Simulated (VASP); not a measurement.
# SiO2 (Fddd) in VASP: settings compared, part 2 of 2

VASP 6.6.1. Earlier steps stand in the parts before.

## 3. Single point, LDA

Contents of INCAR:

```
PREC     = Accurate       # precision mode
ENCUT    = 520            # plane-wave cutoff, eV
EDIFF    = 1E-6           # SCF threshold, eV
ISMEAR   = 0              # smearing method
SIGMA    = 0.01           # smearing width, eV
LREAL    = False          # projectors in reciprocal space
LASPH    = True           # aspherical terms in the spheres
NELM     = 80             # most SCF steps
ALGO     = Normal         # electronic algorithm
ISIF     = 2              # what is computed and relaxed
LWAVE    = False          # write WAVECAR
LCHARG   = False          # write CHGCAR
GGA      = CA             # functional
NBANDS   = 44             # bands
```

Contents of KPOINTS:

```
Automatic mesh
0
Gamma
  6 6 6
```

Contents of POSCAR:

```
SiO2
1.0
    0.0000000000      4.7162571100      7.3627753715
    2.3595806657      0.0000000000      7.3627753715
    2.3595806657      4.7162571100      0.0000000000
Si O
4 8
Direct
    0.9367689200      0.9367689200      0.5632310800
    0.6867689200      0.6867689200      0.3132310800
    0.3132310800      0.3132310800      0.6867689200
    0.5632310800      0.5632310800      0.9367689200
    0.0634396000      0.4365604000      0.0634396000
    0.4365604000      0.0634396000      0.4365604000
    0.8134396000      0.1865604000      0.8134396000
    0.1865604000      0.8134396000      0.1865604000
    0.1250000000      0.6250000000      0.6250000000
    0.6250000000      0.6250000000      0.6250000000
    0.6250000000      0.6250000000      0.1250000000
    0.6250000000      0.1250000000      0.6250000000
```

Potentials or basis: VASP PAW LDA potentials, release 64 (Si, O).

The run is started by

```
$ cat potpaw_LDA.64/Si/POTCAR potpaw_LDA.64/O/POTCAR > POTCAR
$ mpirun -np 1 vasp_std > vasp.out
```

OUTCAR:

```text
PREC = Accurate
   ENCUT = 520
   EDIFF = 1E-6
   ISMEAR = 0
   LREAL = False
   LASPH = True
   NELM = 80
   ISIF = 2
   GGA = CA

 ion  position               nearest neighbor table
   1  0.937  0.937  0.563-   9 1.60  12 1.60   7 1.62   8 1.62   4 3.01   4 3.01
   2  0.687  0.687  0.313-  10 1.60  11 1.60   5 1.62   6 1.62   3 3.01   3 3.01
   3  0.313  0.313  0.687-   9 1.60  12 1.60   5 1.62   6 1.62   2 3.01   2 3.01
   4  0.563  0.563  0.937-  10 1.60  11 1.60   7 1.62   8 1.62   1 3.01   1 3.01
   5  0.063  0.437  0.063-   3 1.62   2 1.62
   6  0.437  0.063  0.437-   3 1.62   2 1.62
   7  0.813  0.187  0.813-   1 1.62   4 1.62
   8  0.187  0.813  0.187-   1 1.62   4 1.62
   9  0.125  0.625  0.625-   1 1.60   3 1.60
  10  0.625  0.625  0.625-   2 1.60   4 1.60
  11  0.625  0.625  0.125-   2 1.60   4 1.60
  12  0.625  0.125  0.625-   1 1.60   3 1.60

  LATTYP: Found a face centered orthorhombic cell.
 ALAT       =     4.7191613314
 B/A-ratio  =     1.9987691790
 C/A-ratio  =     3.1203745134

  Lattice vectors:

 A1 = (   0.0000000000,   4.7162571100,   7.3627753715)
 A2 = (   2.3595806657,   0.0000000000,   7.3627753715)
 A3 = (   2.3595806657,   4.7162571100,   0.0000000000)

Analysis of symmetry for initial positions (statically):
=====================================================================
 Subroutine PRICEL returns:
 Original cell was already a primitive cell.

 Routine SETGRP: Setting up the symmetry group for a
 face centered orthorhombic supercell.

 Subroutine GETGRP returns: Found  8 space group operations
 (whereof  4 operations were pure point group operations)
 out of a pool of  8 trial point group operations.

The static configuration has the point symmetry D_2 .
 The point group associated with its full space group is D_2h.

Analysis of symmetry for dynamics (positions and initial velocities):
[... 160 lines left out ...]
   IVDW    =     0    specifies the selected vdW correction
   LEPSILON=     F    determine dielectric tensor
   LRPA    =     F    only Hartree local field effects (RPA)
 non-spin polarized calculation
 Gauss-broadening in eV      SIGMA  =   0.01
  energy-cutoff  :      520.00
  volume of cell :      163.87
 maximum number of plane-waves:      4437
 NGX is ok and might be reduce to    70

 number of electron      64.0000007 magnetization

 Free energy of the ion-electron system (eV)
  ---------------------------------------------------
  ext. energy  EPLUGINS =         0.00000000
  ---------------------------------------------------
  free energy    TOTEN  =      -103.69101238 eV

  energy without entropy =     -103.69101238  energy(sigma->0) =     -103.69101238

 E-fermi :   0.3429     XC(G=0):  -9.2998

 val. band max:        0.2299172348   @ k =   0.0000   0.0000   0.0000
 cond. band min:       5.7618943090   @ k =   0.0000   0.0000   0.0000
 fundamental gap:      5.5319770741
 Fermi energy:         0.3428511295

 k-point     1 :       0.0000    0.0000    0.0000
  band No.  band energies     occupation
      1     -18.9614      2.00000
      2     -18.0059      2.00000
      3     -17.9975      2.00000
      4     -16.8817      2.00000
      5     -16.8339      2.00000
      6     -16.7315      2.00000
[... 1117 lines left out ...]
     43      11.9175      0.00000
     44      12.2465      0.00000

 [... further k-points ...]

------------------------ aborting loop because EDIFF is reached ----------------------------------------

  FORCE on cell =-STRESS in cart. coord.  units (eV):
  Direction    XX          YY          ZZ          XY          YZ          ZX
  --------------------------------------------------------------------------------------
  -------------------------------------------------------------------------------------
  Total       -1.3015732     -1.0909886     -1.1031627      0.0000000      0.0000000      0.0000000
  in kB      -12.7255136    -10.6666228    -10.7856492      0.0000000      0.0000000      0.0000000
  external PRESSURE =     -11.3925952 kB  Pullay stress =       0.0000000 kB

 VOLUME and BASIS-vectors are now :
 -----------------------------------------------------------------------------
  energy-cutoff  :      520.00
  volume of cell :      163.87
      direct lattice vectors                 reciprocal lattice vectors
     0.000000000  4.716257110  7.362775371    -0.211902058  0.106016273  0.067909175
     2.359580666  0.000000000  7.362775371     0.211902058 -0.106016273  0.067909175
     2.359580666  4.716257110  0.000000000     0.211902058  0.106016273 -0.067909175

 POSITION                                       TOTAL-FORCE (eV/Angst)
 -----------------------------------------------------------------------------------
      3.53937      7.07439     13.79444        -0.000000     -0.000000      0.038019
      2.35958      4.71626     10.11305        -0.000000      0.000000      0.038019
      2.35958      4.71626      4.61250        -0.000000      0.000000     -0.038019
      3.53937      7.07439      8.29389        -0.000000     -0.000000     -0.038019
      1.17979      0.59839      3.68139        -0.000000     -0.037349     -0.000000
      1.17979      4.11786      3.68139        -0.000000      0.037349     -0.000000
      2.35958      7.67278      7.36278        -0.000000     -0.037349     -0.000000
      2.35958      1.75973      7.36278        -0.000000      0.037349     -0.000000
      2.94948      3.53719      5.52208        -0.000000     -0.000000     -0.000000
      2.94948      5.89532      9.20347         0.000000      0.000000     -0.000000
      1.76969      3.53719      9.20347        -0.000000      0.000000     -0.000000
      1.76969      5.89532      5.52208         0.000000      0.000000     -0.000000
 -----------------------------------------------------------------------------------
    total drift:                               -0.000000     -0.000000     -0.000000

  FREE ENERGIE OF THE ION-ELECTRON SYSTEM (eV)
  ---------------------------------------------------
  free  energy   TOTEN  =      -103.6910123825 eV

  energy  without entropy=     -103.6910123825  energy(sigma->0) =     -103.69101238
```

It took 5.5 min on 1 thread of Intel Xeon Platinum 8488C (Sapphire Rapids), shared host; peak memory 0.44 GiB.

Results:

| Property | Result |
| --- | --- |
| Free energy | -103.6910 eV |
| Pressure | -1.1 GPa |
| Largest force | 0.038 eV/Å |
| Band gap on the k mesh | 5.53 eV |

Forces in eV/Å, atoms in the order of the input:
```
Si   0.000  0.000  0.038
Si   0.000  0.000  0.038
Si   0.000  0.000 -0.038
Si   0.000  0.000 -0.038
O    0.000 -0.037  0.000
O    0.000  0.037  0.000
O    0.000 -0.037  0.000
O    0.000  0.037  0.000
O    0.000  0.000  0.000
O    0.000  0.000  0.000
O    0.000  0.000  0.000
O    0.000  0.000  0.000
```

A k mesh can miss the band edges.

## 4. Relaxation of cell and atoms, PBEsol

Contents of INCAR:

```
ALGO = Normal
EDIFF = 1E-7
EDIFFG = -0.01
ENCUT = 600
GGA = PS
IBRION = 2
ISIF = 3
ISMEAR = -1
KPAR = 4
LASPH = T
LCHARG = F
LREAL = F
LWAVE = F
NELM = 60
NSW = 60
PREC = Accurate
SIGMA = 0.05
```

Contents of KPOINTS:

```
k-points
0
Gamma
  7 7 7
```

POSCAR is that of step 3.

Potentials or basis: VASP PAW PBE potentials, release 64 (Si, O).

The run is started by

```
$ cat potpaw_PBE.64/Si/POTCAR potpaw_PBE.64/O/POTCAR > POTCAR
$ mpirun -np 4 vasp_std > vasp.out
```

Run time: 22 min. Hardware: 4 MPI ranks of Oxide Virtual Turin-like, shared host; peak memory 0.7 GiB.

Results (log left out):

| Item | Value |
| --- | --- |
| Free energy | -98.5883 eV |
| Relaxed volume | 13.84 Å³/atom |
| Relaxed cell | a = 8.786 Å, b = 7.767 Å, c = 5.299 Å, α = 82.16°, β = 61.14°, γ = 36.70° |
| Space group after relaxing (to 0.1 Å) | Fddd (No. 70) |
| Energy gained by relaxing | 1.9 meV/atom |
| Ionic steps | 7 |
| Pressure after relaxing | 0.0 GPa |
| Largest force after relaxing | 0.007 eV/Å |
| Band gap on the k mesh | 5.61 eV |

Forces on the atoms (eV/Å):
```
Si   0.000  0.000 -0.006
Si   0.000  0.000 -0.006
Si   0.000  0.000  0.006
Si   0.000  0.000  0.006
O    0.000  0.007  0.000
O    0.000 -0.007  0.000
O    0.000  0.007  0.000
O    0.000 -0.007  0.000
O    0.000  0.000  0.000
O    0.000  0.000  0.000
O    0.000  0.000  0.000
O    0.000  0.000  0.000
```

Step by step:
```
step  energy change (eV)  largest force (eV/Å)  pressure (GPa)  volume (Å³)
   1              0.0000                0.2498            2.78       163.87
   2              0.0223                0.3045           -3.77       169.57
   3             -0.0226                0.0212           -0.05       166.20
   4             -0.0226                0.0218            0.01       166.16
   5             -0.0226                0.0348            0.02       166.11
   6             -0.0226                0.0223            0.02       166.13
   7             -0.0227                0.0073           -0.05       166.14
```

Final structure:
```
CELL_PARAMETERS angstrom
0.00000 4.74046 7.39704
2.36895 0.00000 7.39704
2.36895 4.74046 0.00000
ATOMIC_POSITIONS crystal
Si 0.93688 0.93688 0.56312
Si 0.68688 0.68688 0.31312
Si 0.31312 0.31312 0.68688
Si 0.56312 0.56312 0.93688
O 0.06413 0.43587 0.06413
O 0.43587 0.06413 0.43587
O 0.81413 0.18587 0.81413
O 0.18587 0.81413 0.18587
O 0.12500 0.62500 0.62500
O 0.62500 0.62500 0.62500
O 0.62500 0.62500 0.12500
O 0.62500 0.12500 0.62500
```

Levels at points of the mesh, in eV from the valence-band top:
| k point | band 29 | band 30 | band 31 | band 32 | band 33 | band 34 | band 35 | band 36 |
| --- | --- | --- | --- | --- | --- | --- | --- | --- |
| (0.00, 0.00, 0.00) | -0.61 | -0.43 | -0.03 | 0.00 | 5.61 | 8.12 | 8.17 | 8.54 |

Caveat: the PAW data sets were made with another functional, which shifts forces and pressure a little. A k mesh can miss the band edges.

## 5. Relaxation of cell and atoms, PBEsol+D4

Contents of INCAR:

```
PREC = Accurate ; ENCUT = 600
EDIFF = 1E-7 ; ISMEAR = -1
SIGMA = 0.05 ; LREAL = F
LASPH = T ; NELM = 100
ALGO = Normal ; ISIF = 3
LWAVE = F ; LCHARG = F
GGA = PS ; IVDW = 13
IBRION = 2 ; NSW = 60
EDIFFG = -0.01 ; KPAR = 4
```

Contents of KPOINTS:

```
regular mesh
0
Gamma
  7 7 7
```

POSCAR is that of step 4.

The run is started by

```
$ cat potpaw_PBE.64/Si/POTCAR potpaw_PBE.64/O/POTCAR > POTCAR
$ mpirun -np 4 vasp_std > vasp.out
```

It took 27 min on 4 MPI ranks of Oxide Virtual Turin-like, shared host; peak memory 0.7 GiB.

Results (log left out):

| Property | Result |
| --- | --- |
| Free energy | -99.6962 eV |
| Relaxed volume | 13.74 Å³/atom |
| Relaxed cell | a = 8.766 Å, b = 7.754 Å, c = 5.282 Å, α = 82.16°, β = 61.19°, γ = 36.65° |
| Space group after relaxing (to 0.1 Å) | Fddd (No. 70) |
| Energy gained by relaxing | 1.2 meV/atom |
| Ionic steps | 7 |
| Pressure after relaxing | 0.0 GPa |
| Largest force after relaxing | 0.004 eV/Å |
| Band gap on the k mesh | 5.65 eV |
| Dispersion energy per atom | -0.093 eV |

Forces on the atoms (eV/Å):
```
Si   0.000  0.000  0.004
Si   0.000  0.000  0.004
Si   0.000  0.000 -0.004
Si   0.000  0.000 -0.004
O    0.000 -0.002  0.000
O    0.000  0.002  0.000
O    0.000 -0.002  0.000
O    0.000  0.002  0.000
O    0.000  0.000  0.000
O    0.000  0.000  0.000
O    0.000  0.000  0.000
O    0.000  0.000  0.000
```

Stress tensor (GPa, compression positive):
```
-0.01  0.00  0.00
 0.00 -0.02  0.00
 0.00  0.00  0.06
```

The path:
```
step  energy change (eV)  largest force (eV/Å)  pressure (GPa)  volume (Å³)
   1              0.0000                0.2494            1.92       163.87
   2              0.0096                0.1935           -2.71       167.78
   3             -0.0124                0.0566           -0.12       165.53
   4             -0.0131                0.0478           -0.10       165.37
   5             -0.0134                0.0835           -0.07       165.17
   6             -0.0137                0.0512           -0.04       165.08
   7             -0.0139                0.0041            0.01       164.92
```

Final structure:
```
CELL_PARAMETERS angstrom
0.00000 4.72378 7.38469
2.36385 0.00000 7.38469
2.36385 4.72378 0.00000
ATOMIC_POSITIONS crystal
Si 0.93696 0.93696 0.56304
Si 0.68696 0.68696 0.31304
Si 0.31304 0.31304 0.68696
Si 0.56304 0.56304 0.93696
O 0.06505 0.43495 0.06505
O 0.43495 0.06505 0.43495
O 0.81505 0.18495 0.81505
O 0.18495 0.81505 0.18495
O 0.12500 0.62500 0.62500
O 0.62500 0.62500 0.62500
O 0.62500 0.62500 0.12500
O 0.62500 0.12500 0.62500
```

Levels at points of the mesh, in eV from the valence-band top:
| k point | band 29 | band 30 | band 31 | band 32 | band 33 | band 34 | band 35 | band 36 |
| --- | --- | --- | --- | --- | --- | --- | --- | --- |
| (0.00, 0.00, 0.00) | -0.60 | -0.43 | -0.03 | 0.00 | 5.65 | 8.17 | 8.19 | 8.61 |

Caveat: the PAW data sets were made with another functional, which shifts forces and pressure a little.

## 6. Relaxation of cell and atoms, PBE+D3(BJ)

Contents of INCAR:

```
SYSTEM = SiO2
PREC = Accurate ; ENCUT = 600
EDIFF = 1E-6 ; ISMEAR = -1
SIGMA = 0.05 ; LREAL = .FALSE.
LASPH = .TRUE. ; NELM = 100
ALGO = Normal ; ISIF = 3
LWAVE = .FALSE. ; LCHARG = .FALSE.
GGA = PE ; IVDW = 12
IBRION = 2 ; NSW = 60
EDIFFG = -0.01 ; KPAR = 4
```

Contents of KPOINTS:

```
regular mesh
0
G
  7 7 7
  0 0 0
```

POSCAR is that of step 5.

Potentials or basis: VASP PAW PBE potentials, release 64 (Si, O).

The run is started by

```
$ cat potpaw_PBE.64/Si/POTCAR potpaw_PBE.64/O/POTCAR > POTCAR
$ mpirun -np 4 vasp_std > vasp.out
```

Wall time 25 min (4 MPI ranks of Oxide Virtual Turin-like, shared host); peak memory 0.71 GiB.

Results (log left out):

- Free energy: -96.3056 eV
- Relaxed volume: 13.82 Å³/atom
- Relaxed cell: a = 8.783 Å, b = 7.767 Å, c = 5.293 Å, α = 82.16°, β = 61.18°, γ = 36.66°
- Space group after relaxing (to 0.1 Å): Fddd (No. 70)
- Energy gained by relaxing: 2.8 meV/atom
- Ionic steps: 9
- Pressure after relaxing: 0.0 GPa
- Largest force after relaxing: 0.007 eV/Å
- Band gap on the k mesh: 5.69 eV
- Dispersion energy per atom: -0.127 eV

Forces in eV/Å, atoms in the order of the input:
```
Si   0.000  0.000  0.002
Si   0.000  0.000  0.002
Si   0.000  0.000 -0.002
Si   0.000  0.000 -0.002
O    0.000 -0.007  0.000
O    0.000  0.007  0.000
O    0.000 -0.007  0.000
O    0.000  0.007  0.000
O    0.000  0.000  0.000
O    0.000  0.000  0.000
O    0.000  0.000  0.000
O    0.000  0.000  0.000
```

Stress tensor (GPa, compression positive):
```
-0.05  0.00  0.00
 0.00 -0.12  0.00
 0.00  0.00  0.02
```

Step by step:
```
step  energy change (eV)  largest force (eV/Å)  pressure (GPa)  volume (Å³)
   1              0.0000                0.3702            3.13       163.87
   2              0.0276                0.3204           -4.32       170.27
   3             -0.0309                0.0709           -0.16       166.52
   4             -0.0309                0.0769           -0.08       166.47
   5             -0.0319                0.0724           -0.07       166.30
   6             -0.0320                0.0924           -0.06       166.24
   7             -0.0326                0.0692           -0.06       166.14
   8             -0.0333                0.0032           -0.05       165.86
   9             -0.0333                0.0071           -0.05       165.84
```

Final structure:
```xyz
12
Lattice="0.0000 4.7340 7.3976 2.3678 0.0000 7.3976 2.3678 4.7340 0.0000" Properties=species:S:1:pos:R:3 pbc="T T T"
Si    3.5517    7.1011   13.8631
Si    2.3678    4.7340   10.1643
Si    2.3678    4.7340    4.6308
Si    3.5517    7.1011    8.3296
O     1.1839    0.6206    3.6988
O     1.1839    4.1134    3.6988
O     2.3678    7.7217    7.3976
O     2.3678    1.7464    7.3976
O     2.9598    3.5505    5.5482
O     2.9598    5.9176    9.2470
O     1.7759    3.5505    9.2470
O     1.7759    5.9176    5.5482
```

Levels at points of the mesh, in eV from the valence-band top:
| k point | band 28 | band 29 | band 30 | band 31 | band 32 | band 33 | band 34 | band 35 | band 36 | band 37 |
| --- | --- | --- | --- | --- | --- | --- | --- | --- | --- | --- |
| (0.00, 0.00, 0.00) | -0.76 | -0.58 | -0.43 | -0.03 | 0.00 | 5.69 | 8.28 | 8.31 | 8.67 | 8.70 |

A k mesh can miss the band edges.

## 7. The runs side by side

| task | level | potentials or basis | cell | k mesh | cutoff (eV) | smearing | gap on the mesh (eV) | pressure (GPa) | relaxed volume (Å³/atom) | largest force (eV/Å) |
| --- | --- | --- | --- | --- | --- | --- | --- | --- | --- | --- |
| single point | r2SCAN | VASP PAW PBE potentials, release 64 (Si, O) | a = 8.747, b = 7.735, c = 5.273 Å, angles 82.2, 61.2, 36.7°, 12 atoms, atomic positions A | 7 × 7 × 7 | 520 | fermi-dirac 0.05 eV | 6.40 | 0.2 | - | 0.05 |
| single point | LDA | VASP PAW LDA potentials, release 64 (Si, O) | a = 8.744, b = 7.732, c = 5.274 Å, angles 82.2, 61.2, 36.7°, 12 atoms, atomic positions B | 6 × 6 × 6 | 520 | gaussian 0.01 eV | 5.53 | -1.1 | - | 0.04 |
| relaxation of cell and atoms | PBEsol | VASP PAW PBE potentials, release 64 (Si, O) | relaxed from a = 8.744, b = 7.732, c = 5.274 Å, angles 82.2, 61.2, 36.7°, 12 atoms, atomic positions B | 7 × 7 × 7 | 600 | fermi-dirac 0.05 eV | 5.61 | 0.0 | 13.84 | 0.01 |
| relaxation of cell and atoms | PBEsol+D4 | VASP PAW PBE potentials, release 64 (Si, O) | relaxed from a = 8.744, b = 7.732, c = 5.274 Å, angles 82.2, 61.2, 36.7°, 12 atoms, atomic positions B | 7 × 7 × 7 | 600 | fermi-dirac 0.05 eV | 5.65 | 0.0 | 13.74 | - |
| relaxation of cell and atoms | PBE+D3(BJ) | VASP PAW PBE potentials, release 64 (Si, O) | relaxed from a = 8.744, b = 7.732, c = 5.274 Å, angles 82.2, 61.2, 36.7°, 12 atoms, atomic positions B | 7 × 7 × 7 | 600 | fermi-dirac 0.05 eV | 5.69 | 0.0 | 13.82 | 0.01 |

Alike in all rows: no spin polarisation.

Caveats: the PAW data sets were made with another functional, which shifts forces and pressure a little (at least some runs).

Total energies depend on the potentials used, so only differences within one code and one set of settings carry meaning.
